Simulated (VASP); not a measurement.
Here is a VASP 6.6.1 calculation.

File INCAR:

```
SYSTEM = ZnS
PREC     = Accurate       ! precision mode
ENCUT    = 500            ! plane-wave cutoff, eV
EDIFF    = 1E-6           ! SCF threshold, eV
ISMEAR   = 0              ! smearing method
SIGMA    = 0.02           ! smearing width, eV
LREAL    = .FALSE.        ! projectors in reciprocal space
LASPH    = .TRUE.         ! aspherical terms in the spheres
NELM     = 120            ! most SCF steps
ALGO     = Normal         ! electronic algorithm
ISIF     = 2              ! what is computed and relaxed
LWAVE    = .FALSE.        ! write WAVECAR
LCHARG   = .FALSE.        ! write CHGCAR
GGA      = PE             ! functional
NBANDS   = 16             ! bands
GGA_COMPAT= .FALSE.
```

KPOINTS

```
regular mesh
0
G
  10 10 10
  0 0 0
```

Contents of POSCAR:

```
ZnS
1.0
    0.0000000000      2.6850000000      2.6850000000
    2.6850000000      0.0000000000      2.6850000000
    2.6850000000      2.6850000000      0.0000000000
Zn S
1 1
Direct
    0.0000000000      0.0000000000      0.0000000000
    0.2500000000      0.2500000000      0.2500000000
```

Potentials or basis: VASP PAW PBE potentials, release 64 (Zn, S).

Run with:

```sh
$ cat potpaw_PBE.64/Zn/POTCAR potpaw_PBE.64/S/POTCAR > POTCAR
$ mpirun -np 1 vasp_std > vasp.out
```

Task: What does it give for the band gap on the k mesh?

Result: 2.20 eV.

Task: Estimate the pressure.

Result: 3.3 GPa.

Caveat: the cell stands under pressure.

The PBE single point behind this (2 atoms in its input) needed 33 s of wall time on one MPI rank of Intel Xeon (Emerald Rapids). The host was shared, so the time is rough.
